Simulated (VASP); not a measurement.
Write the native input for VASP 6.6.1 that does the following.

```
Task                   : single point
Functional             : LDA
Potentials or basis    : VASP PAW LDA potentials, release 64 (Co, O)
Cutoff                 : 600 eV
k mesh                 : 11 × 11 × 11
Occupations            : methfessel-paxton, width 0.15 eV
Spin                   : collinear spin, ferromagnetic start
Starting moments       : [2.5, 0.0] μB
Dipole correction      : no
Further INCAR settings : ALGO = Normal; EDIFF = 1e-06; NBANDS = 18
```

The structure of CoO lies in POSCAR:

```
CoO
1.0
   -1.5278443810      1.5278443810      2.1349781274
    1.5278443810     -1.5278443810      2.1349781274
    1.5278443810      1.5278443810     -2.1349781274
Co O
1 1
Direct
    0.0000000000      0.0000000000      0.0000000000
    0.5000000000      0.5000000000      0.0000000000
```

The input as run:

INCAR

```
PREC = Accurate
ENCUT = 600
EDIFF = 1E-6
ISMEAR = 1
SIGMA = 0.15
LREAL = F
LASPH = T
NELM = 200
ALGO = Normal
ISIF = 2
LWAVE = F
LCHARG = F
ISPIN = 2
MAGMOM = 2.5 0
LORBIT = 11
LMAXMIX = 4
GGA = CA
NBANDS = 18
GGA_COMPAT = F
```

KPOINTS

```
Automatic mesh
0
Gamma
  11 11 11
```

Potentials or basis: VASP PAW LDA potentials, release 64 (Co, O).

Launch:

```sh
$ cat potpaw_LDA.64/Co/POTCAR potpaw_LDA.64/O/POTCAR > POTCAR
$ mpirun -np 1 vasp_std > vasp.out
```

Results of the run:

The pressure is -23.8 GPa and the net moment is 2.88 μB per cell. The site moments are Co +2.49; O +0.32 μB and the valence electrons inside the program's atomic spheres are Co 7.78; O 4.91.

Caveat: the cell stands under tension; a cell with one magnetic atom can't hold antiferromagnetic order, which such compounds often take.

It took 2.4 min on 1 thread of Intel Xeon 8259CL, with other jobs on the host, peak memory 0.2 GiB.
